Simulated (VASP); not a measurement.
# Zr7CoO16 (P1) in VASP: a series of runs, part 2 of 2

VASP 6.6.1.

**3. Single point, PBEsol+U, collinear spin**

Contents of INCAR:

```
SYSTEM = Zr7CoO16
  PREC = Accurate
  ENCUT = 600
  EDIFF = 1E-6
  ISMEAR = 0
  SIGMA = 0.05
  LREAL = .FALSE.
  LASPH = .TRUE.
  NELM = 200
  ALGO = Normal
  ISIF = 2
  LWAVE = .FALSE.
  LCHARG = .TRUE.
  ISPIN = 2
  MAGMOM = 3.24 0 0.01 0 0 0 0 0 0.37 0.03 0.41 0.02 0.02 0.04 0.02 0.33 0.01 0.09 0.16 0.02 0.03 0.01 0.07 0.02
  LORBIT = 11
  LMAXMIX = 4
  LDAU = .TRUE.
  LDAUTYPE = 2
  LDAUL = 2 -1 -1
  LDAUU = 4 0 0
  LDAUJ = 0 0 0
  LDAUPRINT = 1
  GGA = PS
  LVHAR = .TRUE.
  NBANDS = 116
  GGA_COMPAT = .FALSE.
  KPAR = 4
```

Contents of KPOINTS:

```
regular mesh
0
G
  3 3 3
  0 0 0
```

Contents of POSCAR:

```
Zr7CoO16
1.0
   10.2840800000      0.0000000000      0.0000000000
    5.1420400000      5.2086900000      0.0000000000
    4.2956000000      0.0000000000      5.2419900000
Co Zr O
1 7 16
Direct
    0.0068164376      0.0505627012      0.1629537776
    0.5080195274      0.0439870511      0.2154572255
    0.9416031450      0.5346591041      0.3022182261
    0.4414473278      0.5464290120      0.2874111426
    0.4819110574      0.9559208534      0.7967311292
    0.9906037955      0.9571940525      0.7775257486
    0.5594141896      0.4490768270      0.7108376147
    0.0499764110      0.4697677826      0.7109948808
    0.7152919879      0.3130576863      0.3393078573
    0.1914957621      0.3273959310      0.3550381709
    0.9877961765      0.8322675682      0.1395582150
    0.4868615714      0.8188802391      0.1473549954
    0.8042713333      0.6829990648      0.6484462056
    0.3121987160      0.6689005449      0.6408994340
    0.5122593061      0.1771503312      0.8573374890
    0.0350697823      0.1631749052      0.8376627924
    0.6049262672      0.7632881829      0.4785407772
    0.1039099876      0.7687304478      0.4730795062
    0.1204446759      0.2408937279      0.0418843908
    0.6355852917      0.2454464963      0.0323107969
    0.8775599230      0.2733954474      0.5550209038
    0.3836414874      0.2511993655      0.5325270808
    0.3761263756      0.7281754582      0.9744082893
    0.8727694648      0.7374472192      0.9824933504
```

Potentials or basis: VASP PAW PBE potentials, release 64 (Co, Zr_sv, O).

Launch:

```sh
$ cat potpaw_PBE.64/Co/POTCAR potpaw_PBE.64/Zr_sv/POTCAR potpaw_PBE.64/O/POTCAR > POTCAR
$ mpirun -np 4 vasp_std > vasp.out
```

OUTCAR:

```text
SYSTEM = Zr7CoO16
   PREC = Accurate
   ENCUT = 600
   EDIFF = 1E-6
   ISMEAR = 0
   LREAL = .FALSE.
   LASPH = .TRUE.
   NELM = 200
   ISIF = 2
   ISPIN = 2
   LORBIT = 11
   GGA = PS

 ion  position               nearest neighbor table
   1  0.007  0.051  0.163-  11 1.82   9 1.88  16 1.88  19 2.01  23 2.36  18 2.36   6 3.10   8 3.29
                             5 3.45
   2  0.508  0.044  0.215-  10 2.04  12 2.07  20 2.11  17 2.12  15 2.16  22 2.29  24 2.33   5 3.37
                             7 3.41   8 3.44   4 3.44   3 3.48   6 3.52   5 3.56
   3  0.942  0.535  0.302-  10 2.06  21 2.11  13 2.14  17 2.15  19 2.20  11 2.20  24 2.24   8 3.34
                             7 3.41   5 3.42   2 3.48   6 3.55   8 3.58
   4  0.441  0.546  0.287-  12 2.04  14 2.12  18 2.15  20 2.16  23 2.18   9 2.22  22 2.27   5 3.37
                             6 3.37   7 3.40   8 3.44   2 3.44   7 3.54
   5  0.482  0.956  0.797-  13 2.06  15 2.09  23 2.12  12 2.15  22 2.16  17 2.23  19 2.30   4 3.37
                             2 3.37   3 3.42   1 3.45   7 3.45   8 3.47   2 3.56
   6  0.991  0.957  0.778-  14 2.07  21 2.08  16 2.10  24 2.14  18 2.18  11 2.19  20 2.28   1 3.10
                             8 3.37   4 3.37   7 3.39   2 3.52   3 3.55
[... 3403 lines left out ...]
    total drift:                               -0.000701     -0.000216      0.000058

  FREE ENERGIE OF THE ION-ELECTRON SYSTEM (eV)
  ---------------------------------------------------
  free  energy   TOTEN  =      -226.6154265505 eV

  energy  without entropy=     -226.6154265505  energy(sigma->0) =     -226.61542655

 total charge

# of ion       s       p       d       tot
------------------------------------------
    1        0.407   0.570   6.889   7.865
    2        2.187   6.061   1.428   9.676
    3        2.183   6.057   1.392   9.632
    4        2.182   6.056   1.405   9.643
    5        2.184   6.059   1.406   9.649
    6        2.185   6.061   1.440   9.686
[... 16 lines left out ...]
   23        1.558   3.487   0.000   5.044
   24        1.553   3.511   0.000   5.064
--------------------------------------------------
tot         40.619  98.783  16.796 156.197

 magnetization (x)

# of ion       s       p       d       tot
------------------------------------------
    1        0.006   0.036   3.191   3.232
    2        0.000   0.000   0.000   0.001
    3        0.001   0.003   0.010   0.015
    4        0.000   0.002   0.004   0.005
    5       -0.000   0.001   0.000   0.001
    6        0.001   0.002  -0.002   0.002
[... 16 lines left out ...]
   23        0.003   0.056   0.000   0.059
   24        0.000   0.018   0.000   0.019
--------------------------------------------------
tot          0.055   1.450   3.208   4.714
```

stdout:

```text
POSCAR found type information on POSCAR CoZrO
 POSCAR found :  3 types and      24 ions
 scaLAPACK will be used
 -----------------------------------------------------------------------------
|                                                                             |
|                                                                             |
|     You have a (more or less) 'large supercell' and for larger cells it     |
|     might be more efficient to use real-space projection operators.         |
|     Therefore, try LREAL= Auto in the INCAR file.                           |
|     Mind: For very accurate calculation, you might also keep the            |
|     reciprocal projection scheme (i.e. LREAL=.FALSE.).                      |
|                                                                             |
 -----------------------------------------------------------------------------

 -----------------------------------------------------------------------------
|                                                                             |
|                                                                             |
|     You enforced a specific xc type in the INCAR file but a different       |
|     I HOPE YOU KNOW WHAT YOU ARE DOING!                                     |
|                                                                             |
 -----------------------------------------------------------------------------

 LDA part: xc-table for (Slater+PW92), standard interpolation
 POSCAR, INCAR and KPOINTS ok, starting setup
 FFT: planning ... GRIDC
 FFT: planning ... GRID_SOFT
 FFT: planning ... GRID
 WAVECAR not read
 entering main loop
```

It took 23 min on 4 MPI ranks of Intel Xeon Platinum 8488C (Sapphire Rapids), shared host; peak memory 1.4 GiB.

Results:

```yaml
Free_energy: -226.6154 eV
Pressure: -3.0 GPa
Largest_force: 0.688 eV/Å
Band_gap_on_the_k_mesh: 0.52 eV, indirect (least direct gap 0.57 eV)
Net_moment: 5.00 μB per cell
Site_moments: Co +3.23; Zr +0.00, +0.01; O +0.33, +0.03, +0.36, +0.01, +0.02, +0.30, +0.08, +0.14, +0.06 μB
Valence_electrons_inside_the_program's_atomic_spheres: Co 7.87; Zr 9.68, 9.63, 9.64, 9.65, 9.69, 9.67; O 4.97, 5.08, 4.99, 5.07, 5.06, 5.03, 5.00, 5.01, 5.04
```

Forces in eV/Å, atoms in the order of the input:
```
Co  -0.400  0.283  0.483
Zr  -0.043 -0.006  0.027
Zr  -0.098 -0.148 -0.390
Zr  -0.144  0.121  0.092
Zr  -0.063  0.212  0.052
Zr  -0.026 -0.107 -0.147
Zr  -0.003  0.081  0.108
Zr   0.129 -0.082  0.064
O    0.148 -0.285 -0.199
O    0.037  0.046 -0.071
O    0.106 -0.197  0.223
O    0.009 -0.052  0.023
O    0.013  0.001  0.004
O    0.081 -0.004  0.005
O    0.079  0.017 -0.054
O   -0.121  0.085 -0.145
O   -0.033 -0.006  0.044
O    0.086  0.011  0.035
O    0.379  0.151 -0.126
O    0.106 -0.028  0.004
O   -0.125 -0.097  0.001
O    0.040 -0.045 -0.059
O   -0.076 -0.024  0.016
O   -0.082  0.073  0.007
```

Levels at points of the mesh, in eV from the valence-band top:
Spin up:
```tsv
k point	band 94	band 95	band 96	band 97	band 98	band 99	band 100	band 101
(0.00, 0.00, 0.00)	-0.55	-0.45	-0.23	-0.21	3.92	4.07	4.22	4.24
```
Spin down:
```
           k point  band 90  band 91  band 92  band 93  band 94  band 95
(0.00, 0.00, 0.00)    -0.45    -0.23     0.00     0.57     0.81     1.09
```

Eigenvalues of the final occupation matrices:
```tsv
site	spin	trace	eigenvalues
site 1 d	1	5.06	0.98 0.99 0.99 1.03 1.06
site 1 d	2	1.86	0.18 0.26 0.42 0.47 0.54
```

Caveat: the PAW data sets were made with another functional, which shifts forces and pressure a little; a cell with one magnetic atom can't hold antiferromagnetic order, which such compounds often take. A k mesh can miss the band edges.
